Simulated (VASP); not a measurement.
# SnO2 (Pm) in VASP: single point with r2SCAN

Aim: the single point of SnO2 with r2SCAN.

Program: VASP 6.6.1. These are calculated values, not measurements. Logs are shortened: lines on timing, memory, paths and dates and some standing lists are left out, and cuts for length are marked.

## 1. The cell of the first run

It takes space group Pm (No. 6, monoclinic). Conventional cell: a = 4.760 Å, b = 3.201 Å, c = 9.553 Å, α = 90.00°, β = 94.76°, γ = 90.00°. Sn (site symmetry m) has 6 O at 2.06 to 2.07 Å within 2.7 Å. Sn (site symmetry m) has 6 O at 2.06 to 2.07 Å within 2.7 Å. Within 2.7 Å of Sn (site symmetry m) lie 6 O at 2.06 to 2.07 Å. Within 2.1 Å of Sn (site symmetry m) lie 4 O at 1.60 to 2.07 Å. O (site symmetry m) has 3 Sn at 1.60 to 2.07 Å within 2.1 Å. Within 2.7 Å of O (site symmetry m) lie 3 Sn at 2.06 to 2.07 Å and 1 O at 2.61 Å. O (site symmetry m) has 3 Sn at 2.06 to 2.52 Å within 2.7 Å. O (site symmetry m) has 3 Sn at 2.06 to 2.07 Å and 1 O at 2.61 Å within 2.7 Å.

## 2. Single point, r2SCAN (the part above a cut slid along it)

File POSCAR:

```
SnO2
1.0
    0.0000000000      0.0000000000     -3.2007107590
   -4.7598182097      0.0000000000      0.0000000000
   -0.7934616956      9.5201150501      0.0000000000
Sn O
4 8
Direct
    0.5000000000      0.4664099500      0.2015000000
    0.5000000000      0.3830599500      0.7015000000
    1.0000000000     -0.0752650500      0.4515000000
    1.0000000000     -0.1586150500      0.9515000000
    0.0000000000      0.6767209674      0.1044791092
    0.0000000000      0.5933709674      0.6044791092
    0.5000000000      0.1860492024      0.0485208908
    0.5000000000      0.1026992024      0.5485208908
    0.5000000000      0.7467706976      0.3544791092
    0.5000000000      0.6634206976      0.8544791092
    1.0000000000      0.2560989326      0.2985208908
    1.0000000000      0.1727489326      0.7985208908
```

File INCAR.step1:

```
PREC     = Accurate       # precision mode
ENCUT    = 520            # plane-wave cutoff, eV
ISMEAR   = 0              # smearing method
SIGMA    = 0.05           # smearing width, eV
LREAL    = False          # projectors in reciprocal space
LASPH    = True           # aspherical terms in the spheres
NELM     = 100            # most SCF steps
NBANDS   = 64             # bands
GGA      = PE             # functional
ALGO     = Normal         # electronic algorithm
EDIFF    = 1E-4           # SCF threshold, eV
LWAVE    = True           # write WAVECAR
LCHARG   = False          # write CHGCAR
```

File INCAR.step2:

```
PREC     = Accurate       # precision mode
ENCUT    = 520            # plane-wave cutoff, eV
EDIFF    = 1E-6           # SCF threshold, eV
ISMEAR   = 0              # smearing method
SIGMA    = 0.05           # smearing width, eV
LREAL    = False          # projectors in reciprocal space
LASPH    = True           # aspherical terms in the spheres
NELM     = 100            # most SCF steps
ALGO     = Normal         # electronic algorithm
ISIF     = 2              # what is computed and relaxed
LWAVE    = False          # write WAVECAR
LCHARG   = True           # write CHGCAR
METAGGA  = R2SCAN         # meta-GGA
LMIXTAU  = True         
LELF     = True           # ELF
LVHAR    = True         
NBANDS   = 64             # bands
ISTART   = 1
```

File KPOINTS:

```
Automatic mesh
0
Gamma
  8 6 3
```

Potentials or basis: VASP PAW PBE potentials, release 64 (Sn_d, O).

The run is started by

```sh
$ cat potpaw_PBE.64/Sn_d/POTCAR potpaw_PBE.64/O/POTCAR > POTCAR
$ cp INCAR.step1 INCAR
$ mpirun -np 1 vasp_std > vasp.out
$ cp INCAR.step2 INCAR
$ mpirun -np 1 vasp_std > vasp.out
```

OUTCAR:

```text
PREC = Accurate
   ENCUT = 520
   EDIFF = 1E-6
   ISMEAR = 0
   LREAL = False
   LASPH = True
   NELM = 100
   ISIF = 2
   METAGGA = R2SCAN
   ISTART = 1

 ion  position               nearest neighbor table
   1  0.500  0.466  0.202-   9 2.06   7 2.06  11 2.07  11 2.07   5 2.07   5 2.07   4 3.28   4 3.28
                             3 3.73   3 3.73   3 3.73   3 3.73
   2  0.500  0.383  0.702-  10 2.06   8 2.06  12 2.07  12 2.07   6 2.07   6 2.07   3 3.73   3 3.73
                             4 3.73   4 3.73   4 3.73   4 3.73   3 3.73   3 3.73
   3  0.000  0.925  0.452-   6 2.06  11 2.06   8 2.07   8 2.07   9 2.07   9 2.07   1 3.73   1 3.73
                             2 3.73   2 3.73   2 3.73   1 3.73   2 3.73   1 3.73
   4  0.000  0.841  0.952-   5 1.60  12 2.06  10 2.07  10 2.07   7 2.52   7 2.52   1 3.28   1 3.28
                             2 3.73   2 3.73   2 3.73   2 3.73
   5  0.000  0.677  0.104-   4 1.60   1 2.07   1 2.07
   6  0.000  0.593  0.604-   3 2.06   2 2.07   2 2.07
   7  0.500  0.186  0.049-   1 2.06   4 2.52   4 2.52
   8  0.500  0.103  0.549-   2 2.06   3 2.07   3 2.07
   9  0.500  0.747  0.354-   1 2.06   3 2.07   3 2.07
  10  0.500  0.663  0.854-   2 2.06   4 2.07   4 2.07
  11  0.000  0.256  0.299-   3 2.06   1 2.07   1 2.07
  12  0.000  0.173  0.799-   4 2.06   2 2.07   2 2.07

  LATTYP: Found a simple monoclinic cell.
 ALAT       =     4.7598182097
 B/A-ratio  =     0.6724439081
 C/A-ratio  =     2.0070354073
 COS(beta)  =    -0.0830578272

  Lattice vectors:

 A1 = (  -4.7598182097,   0.0000000000,   0.0000000000)
 A2 = (   0.0000000000,   0.0000000000,  -3.2007107590)
 A3 = (   0.7934616956,  -9.5201150501,   0.0000000000)

Analysis of symmetry for initial positions (statically):
=====================================================================
 Subroutine PRICEL returns:
 Original cell was already a primitive cell.

 Routine SETGRP: Setting up the symmetry group for a
 simple monoclinic supercell.

 Subroutine GETGRP returns: Found  2 space group operations
 (whereof  2 operations were pure point group operations)
 out of a pool of  4 trial point group operations.

The static configuration has the point symmetry C_1h.

Analysis of symmetry for dynamics (positions and initial velocities):
=====================================================================
 Subroutine PRICEL returns:
 Original cell was already a primitive cell.

 Routine SETGRP: Setting up the symmetry group for a
 simple monoclinic supercell.

 Subroutine GETGRP returns: Found  2 space group operations
 (whereof  2 operations were pure point group operations)
 out of a pool of  4 trial point group operations.

The dynamic configuration has the point symmetry C_1h.

 Subroutine INISYM returns: Found  2 space group operations
 (whereof  2 operations are pure point group operations),
 and found     1 'primitive' translations

----------------------------------------------------------------------------------------

                                     Primitive cell

  volume of cell :     145.0371

  direct lattice vectors                    reciprocal lattice vectors
     0.000000000  0.000000000 -3.200710759     0.000000000  0.000000000 -0.312430605
    -4.759818210  0.000000000  0.000000000    -0.210092057 -0.017510293  0.000000000
    -0.793461696  9.520115050  0.000000000     0.000000000  0.105040747  0.000000000

  length of vectors
     3.200710759  4.759818210  9.553123679     0.312430605  0.210820499  0.105040747

  position of ions in fractional coordinates (direct lattice)
     0.500000000  0.466409950  0.201500000
     0.500000000  0.383059950  0.701500000
     0.000000000  0.924734950  0.451500000
     0.000000000  0.841384950  0.951500000
     0.000000000  0.676720967  0.104479109
     0.000000000  0.593370967  0.604479109
     0.500000000  0.186049202  0.048520891
     0.500000000  0.102699202  0.548520891
     0.500000000  0.746770698  0.354479109
     0.500000000  0.663420698  0.854479109
     0.000000000  0.256098933  0.298520891
     0.000000000  0.172748933  0.798520891

  ion indices of the primitive-cell ions
   primitive index   ion index
                 1           1
                 2           2
                 3           3
                 4           4
                 5           5
                 6           6
                 7           7
                 8           8
                 9           9
                10          10
                11          11
                12          12

----------------------------------------------------------------------------------------

 KPOINTS: Automatic mesh

Automatic generation of k-mesh.
 Grid dimensions read from file:
 generate k-points for:    8    6    3

 Generating k-lattice:

  Cartesian coordinates                     Fractional coordinates (reciprocal lattice)
     0.000000000  0.000000000 -0.039053826     0.125000000  0.000000000  0.000000000
    -0.035015343 -0.002918382  0.000000000     0.000000000  0.166666667  0.000000000
     0.000000000  0.035013582  0.000000000     0.000000000  0.000000000  0.333333333

  Length of vectors
     0.039053826  0.035136750  0.035013582

  Shift w.r.t. Gamma in fractional coordinates (k-lattice)
     0.000000000  0.000000000  0.000000000

 Subroutine IBZKPT returns following result:
 ===========================================

 Found     50 irreducible k-points:

 Following reciprocal coordinates:
            Coordinates               Weight
  0.000000  0.000000  0.000000      1.000000
  0.125000  0.000000  0.000000      2.000000
  0.250000  0.000000  0.000000      2.000000
  0.375000  0.000000  0.000000      2.000000
  0.500000  0.000000  0.000000      1.000000
  0.000000  0.166667  0.000000      2.000000
[... 16 lines left out ...]
  0.250000  0.000000  0.333333      4.000000
  0.375000  0.000000  0.333333      4.000000
 [... further k-points ...]
   k-points           NKPTS =     50   k-points in BZ     NKDIM =     50   number of bands    NBANDS=     64
   number of dos      NEDOS =    301   number of ions     NIONS =     12
   total plane-waves  NPLWV =  62208
   dimension x,y,z NGX =    24 NGY =   36 NGZ =   72
   dimension x,y,z NGXF=    48 NGYF=   72 NGZF=  144
   ions per type =               4   8
   NGX,Y,Z   is equivalent  to a cutoff of  12.47, 12.57, 12.53 a.u.
   NGXF,Y,Z  is equivalent  to a cutoff of  24.93, 25.15, 25.06 a.u.
 SYSTEM =  unknown system
   PREC   = accura    normal or accurate (medium, high low for compatibility)
   ISTART =      1    job   : 0-new  1-cont  2-samecut
   ICHARG =      0    charge: 1-file 2-atom 10-const
   ISPIN  =      1    spin polarized calculation?
   LNONCOLLINEAR =      F non collinear calculations
   LSORBIT =      F    spin-orbit coupling
   LASPH  =      T    aspherical Exc in radial PAW
   ENCUT  =  520.0 eV  38.22 Ry    6.18 a.u.   5.95  8.85 17.76*2*pi/ulx,y,z
   NELM   =    100;   NELMIN=  2; NELMDL=  0     # of ELM steps
   EDIFF  = 0.1E-05   stopping-criterion for ELM
   LREAL  =      F    real-space projection
   EDIFFG = 0.1E-04   stopping-criterion for IOM
   NSW    =      0    number of steps for IOM
   IBRION =     -1    ionic relax: 0-MD 1-quasi-New 2-CG
   NFREE  =      0    steps in history (QN), initial steepest desc. (CG)
   ISIF   =      2    stress and relaxation
   ISYM   =      2    0-nonsym 1-usesym 2-fastsym
   POTIM  = 0.5000    time-step for ionic-motion
   TEBEG  =    0.0;   TEEND  =   0.0 temperature during run
   PSTRESS=    0.0 pullay stress
   NELECT =     104.0000    total number of electrons
   NUPDOWN=      -1.0000    fix difference up-down
   EMIN   =  10.00;   EMAX   =-10.00  energy-range for DOS
   EFERMI =   0.00;   METHOD = LEGACY
   ISMEAR =     0;   SIGMA  =   0.05  broadening in eV -4-tet -1-fermi 0-gaus
   EFERMI_NEDOS =   21; number of points for ismear=-14 and -15
   IALGO  =     38    algorithm
   IMIX   =      4    mixing-type and parameters
     AMIX     =   0.40;   BMIX     =  1.00
     AMIX_MAG =   1.60;   BMIX_MAG =  1.00
  volume/ion in A,a.u.               =      12.09        81.56
  Fermi-wavevector in a.u.,A,eV,Ry     =   1.465299  2.769014 29.213088  2.147101
  Thomas-Fermi vector in A             =   2.581173
   LORBIT       =      0    0 simple, 1 ext, 2 COOP (PROOUT), +10 PAW based schemes
   METAGGA = R2SCAN    functional components
   LHFCALC =     F    Hartree Fock is set to
   AEXX    =    0.0000 exact exchange contribution
   IVDW    =     0    specifies the selected vdW correction
   LEPSILON=     F    determine dielectric tensor
   LRPA    =     F    only Hartree local field effects (RPA)
 non-spin polarized calculation
 Gauss-broadening in eV      SIGMA  =   0.05
  energy-cutoff  :      520.00
  volume of cell :      145.04
 maximum number of plane-waves:      3932
 NGX is ok and might be reduce to    24

 number of electron     103.9999989 magnetization

 Free energy of the ion-electron system (eV)
  ---------------------------------------------------
  ext. energy  EPLUGINS =         0.00000000
  ---------------------------------------------------
  free energy    TOTEN  =      -164.42293868 eV

  energy without entropy =     -164.42293797  energy(sigma->0) =     -164.42293833

 E-fermi :   6.9226     XC(G=0): -11.9719

 val. band max:        6.7861853825   @ k =   0.0000   0.0000   0.0000
 cond. band min:       7.0488431728   @ k =   0.0000   0.0000   0.0000
 fundamental gap:      0.2626577904
 Fermi energy:         6.9226251379

 k-point     1 :       0.0000    0.0000    0.0000
  band No.  band energies     occupation
      1     -18.5389      2.00000
      2     -16.1649      2.00000
      3     -15.9080      2.00000
      4     -15.4292      2.00000
      5     -15.4050      2.00000
      6     -15.3574      2.00000
[... 56 lines left out ...]
     63      17.3178      0.00000
     64      17.4574      0.00000

 k-point     2 :       0.1250    0.0000    0.0000
  band No.  band energies     occupation
      1     -18.5334      2.00000
      2     -16.1089      2.00000
      3     -15.8733      2.00000
      4     -15.4948      2.00000
      5     -15.3975      2.00000
      6     -15.3540      2.00000
[... 56 lines left out ...]
     63      16.7154      0.00000
     64      16.9948      0.00000

 k-point     3 :       0.2500    0.0000    0.0000
  band No.  band energies     occupation
      1     -18.5252      2.00000
      2     -16.0234      2.00000
      3     -15.8970      2.00000
      4     -15.7348      2.00000
      5     -15.6196      2.00000
      6     -15.5118      2.00000
[... 1396 lines left out ...]
     63      16.5873      0.00000
     64      17.2329      0.00000

 k-point    24 :       0.3750    0.0000    0.3333
  band No.  band energies     occupation
      1     -18.5239      2.00000
      2     -16.0908      2.00000
      3     -16.0732      2.00000
      4     -15.9209      2.00000
      5     -15.7663      2.00000
      6     -15.4783      2.00000
[... 56 lines left out ...]
     63      16.6436      0.00000
     64      16.9786      0.00000

 [... further k-points ...]

------------------------ aborting loop because EDIFF is reached ----------------------------------------

  FORCE on cell =-STRESS in cart. coord.  units (eV):
  Direction    XX          YY          ZZ          XY          YZ          ZX
  --------------------------------------------------------------------------------------
  -------------------------------------------------------------------------------------
  Total       -1.4216712     23.7490605      4.9783281     18.1988469      0.0000000      0.0000000
  in kB      -15.7047400    262.3481605     54.9939745    201.0367529      0.0000000      0.0000000
  external PRESSURE =     100.5457983 kB  Pullay stress =       0.0000000 kB

 VOLUME and BASIS-vectors are now :
 -----------------------------------------------------------------------------
  energy-cutoff  :      520.00
  volume of cell :      145.04
      direct lattice vectors                 reciprocal lattice vectors
     0.000000000  0.000000000 -3.200710759     0.000000000  0.000000000 -0.312430605
    -4.759818210  0.000000000  0.000000000    -0.210092057 -0.017510293  0.000000000
    -0.793461696  9.520115050  0.000000000     0.000000000  0.105040747  0.000000000

 POSITION                                       TOTAL-FORCE (eV/Angst)
 -----------------------------------------------------------------------------------
     -2.37991      1.91830     -1.60036         3.444049      0.707586      0.000000
     -2.37991      6.67836     -1.60036         0.319956      0.132808      0.000000
     -4.75982      4.29833      0.00000        -0.376819     -0.150633      0.000000
     -4.75982      9.05839      0.00000       -11.010044    -16.259334      0.000000
     -3.30397      0.99465      0.00000         6.833569     15.488909      0.000000
     -3.30397      5.75471      0.00000        -0.008310      0.078015      0.000000
     -0.92406      0.46192     -1.60036         1.619143     -0.525661      0.000000
     -0.92406      5.22198     -1.60036         0.041539      0.052696      0.000000
     -3.83576      3.37468     -1.60036         0.237538     -0.331856      0.000000
     -3.83576      8.13474     -1.60036        -1.063995      0.532852      0.000000
     -1.45585      2.84195      0.00000        -0.307826      0.479186      0.000000
     -1.45585      7.60201      0.00000         0.271201     -0.204568      0.000000
 -----------------------------------------------------------------------------------
    total drift:                                0.008516      0.005273     -0.000000

  FREE ENERGIE OF THE ION-ELECTRON SYSTEM (eV)
  ---------------------------------------------------
  free  energy   TOTEN  =      -164.4229386766 eV

  energy  without entropy=     -164.4229379743  energy(sigma->0) =     -164.42293833
```

It took 32 min on 1 thread of Oxide Virtual Turin-like, shared host; peak memory 0.43 GiB.

Results:

| Quantity | Value |
| --- | --- |
| Free energy | -164.4229 eV |
| Pressure | 10.1 GPa |
| Largest force | 19.636 eV/Å |
| Band gap on the k mesh | 0.26 eV |

Forces in eV/Å, atoms in the order of the input:
```
Sn    3.444   0.708   0.000
Sn    0.320   0.133   0.000
Sn   -0.377  -0.151   0.000
Sn  -11.010 -16.259   0.000
O     6.834  15.489   0.000
O    -0.008   0.078   0.000
O     1.619  -0.526   0.000
O     0.042   0.053   0.000
O     0.238  -0.332   0.000
O    -1.064   0.533   0.000
O    -0.308   0.479   0.000
O     0.271  -0.205   0.000
```

Levels at points of the mesh, in eV from the valence-band top:
```tsv
k point	band 49	band 50	band 51	band 52	band 53	band 54	band 55	band 56
(0.00, 0.00, 0.00)	-1.87	-1.34	-0.26	0.00	0.26	3.50	3.63	5.28
(0.50, 0.00, 0.00)	-2.42	-1.90	-1.12	-0.24	5.24	5.27	5.46	5.75
(0.00, 0.50, 0.00)	-2.12	-1.82	-0.29	-0.08	3.45	3.65	4.15	4.31
(0.50, 0.50, 0.00)	-2.16	-1.66	-0.97	-0.17	3.43	3.93	5.62	5.71
```

Caveat: the cell differs from its parent crystal (the part above a cut slid along it); the stress differs along the axes, from -2 to 26 GPa; semilocal functionals underestimate gaps, and a narrow one can read as zero; the PAW data sets were made with another functional, which shifts forces and pressure a little; spin-orbit coupling is left out, which moves the levels of the heavy elements.
